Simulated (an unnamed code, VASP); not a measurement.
## Li2NbO6: VASP beside the unnamed code

```
Li Nb O
1.0
     5.88357    0.00000    0.00000
    -2.94178    5.09532    0.00000
     0.00000    0.00000    4.94220
Li Nb O
2 1 6
Direct
  0.33333 0.66667 0.75000
  0.66667 0.33333 0.25000
  0.00000 0.00000 0.00000
  0.83333 0.66667 0.75000
  0.33333 0.16667 0.75000
  0.83333 0.16667 0.75000
  0.16667 0.33333 0.25000
  0.66667 0.83333 0.25000
  0.16667 0.83333 0.25000
```

Alike in both runs: task relaxation of cell and atoms; functional PBE; k mesh 3 × 3 × 4; occupations gaussian, width 0.1 eV; collinear spin.

```csv
,VASP,unnamed code
version,VASP 6.6.1,unnamed code
potentials or method,"VASP PAW PBE potentials, release 64 (Li_sv, Nb_sv, O)","scalar-relativistic, plane waves, PAW"
plane-wave cutoff (eV),600,420
valence electrons in the cell,55,55
```

|  | VASP | unnamed code | unnamed code less VASP |
| --- | --- | --- | --- |
| gap on the k mesh at the Fermi level, each at its own relaxed structure (eV) | none | none | - |
| net moment per atom (μB) | 0.56 | 0.56 | 0.000 |
| size of the moment on the site where the two differ most (μB) | 0.20 | 0.10 | -0.094 |
| relaxed volume (Å³/atom) | 13.50 | 13.67 | +0.173 |
| relaxed length of the cell vector where the two differ most in proportion (Å) | 5.950 | 5.979 | +0.0289 |

Site moments also hang on the region over which each program counts them. A gap of «none» marks a metal or a gap that the smearing closes. The unnamed code's warnings: no starting moments.

The k mesh is coarse, so the values compare programs but aren't converged. Noted on VASP's run: the cutoff is under 1.25 times that of the potentials, so the pressure is a little rough; the volume moved by over 15 %.

Cost of the runs:

- unnamed code: 198 s of wall time on 1 thread of an Intel Xeon at 2.5 GHz (Skylake/Cascade Lake), started by `dft run input.yaml --threads 1 --pin off --max-ram 2560MiB --backend cpu --events-out ev --progress --plain --runs-dir out`.

Each run was timed once on a shared host, so it is rough. The unnamed code's time covers its whole relaxation, of 14 steps. The unnamed code was a development build.
